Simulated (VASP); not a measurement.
Write the native input for VASP 6.6.1 that does the following.

| Item | Value |
| --- | --- |
| Task | single point |
| Functional | r2SCAN |
| Potentials or basis | VASP PAW PBE potentials, release 64 (Ta_pv, Cu, N) |
| Cutoff | 660 eV |
| k mesh | 5 × 5 × 5 |
| Occupations | gaussian, width 0.01 eV |
| Spin | no spin polarisation |
| Dipole correction | no |
| Further INCAR settings | ALGO = Normal; EDIFF = 1e-06; NBANDS = 24 |

Crystal: TaCuN2.

```
Ta Cu N
1.0
     1.56800    0.90529    5.81267
    -1.56800    0.90529    5.81267
     0.00000   -1.81057    5.81267
Ta Cu N
1 1 2
Direct
  0.50000 0.50000 0.50000
  0.00000 0.00000 0.00000
  0.11900 0.11900 0.11900
  0.88100 0.88100 0.88100
```

The input as run:

POSCAR

```
TaCuN2
1.0
    1.5680000000      0.9052850000      5.8126670000
   -1.5680000000      0.9052850000      5.8126670000
    0.0000000000     -1.8105700000      5.8126670000
Ta Cu N
1 1 2
Direct
    0.5000000000      0.5000000000      0.5000000000
    0.0000000000      0.0000000000      0.0000000000
    0.1190000000      0.1190000000      0.1190000000
    0.8810000000      0.8810000000      0.8810000000
```

INCAR.step1

```
SYSTEM = TaCuN2
PREC = Accurate ; ENCUT = 660
ISMEAR = 0 ; SIGMA = 0.01
LREAL = .False. ; LASPH = .True.
NELM = 120 ; NBANDS = 24
GGA = PE ; ALGO = Normal
EDIFF = 1E-5 ; LWAVE = .True.
LCHARG = .False. ; GGA_COMPAT = .False.
```

INCAR.step2

```
SYSTEM = TaCuN2
PREC = Accurate ; ENCUT = 660
EDIFF = 1E-6 ; ISMEAR = 0
SIGMA = 0.01 ; LREAL = .False.
LASPH = .True. ; NELM = 120
ALGO = Normal ; ISIF = 2
LWAVE = .False. ; LCHARG = .False.
METAGGA = R2SCAN ; LMIXTAU = .True.
NBANDS = 24 ; ISTART = 1
GGA_COMPAT = .False.
```

KPOINTS

```
Automatic mesh
0
Gamma
  5 5 5
  0 0 0
```

Potentials or basis: VASP PAW PBE potentials, release 64 (Ta_pv, Cu, N).

The run is started by

```sh
$ cat potpaw_PBE.64/Ta_pv/POTCAR potpaw_PBE.64/Cu/POTCAR potpaw_PBE.64/N/POTCAR > POTCAR
$ cp INCAR.step1 INCAR
$ mpirun -np 1 vasp_std > vasp.out
$ cp INCAR.step2 INCAR
$ mpirun -np 1 vasp_std > vasp.out
```

It gave:

* Pressure: 22.6 GPa
* Largest force: 6.808 eV/Å
* Band gap on the k mesh: 1.43 eV (least direct gap 1.80 eV)

Caveat: the k points lie up to 0.47 Å⁻¹ apart; the PAW data sets were made with another functional, which shifts forces and pressure a little; spin-orbit coupling is left out, which moves the levels of the heavy elements.

Run time: 9.1 min on 1 thread of Intel Xeon 8481C (shared host), peak memory 0.46 GiB.
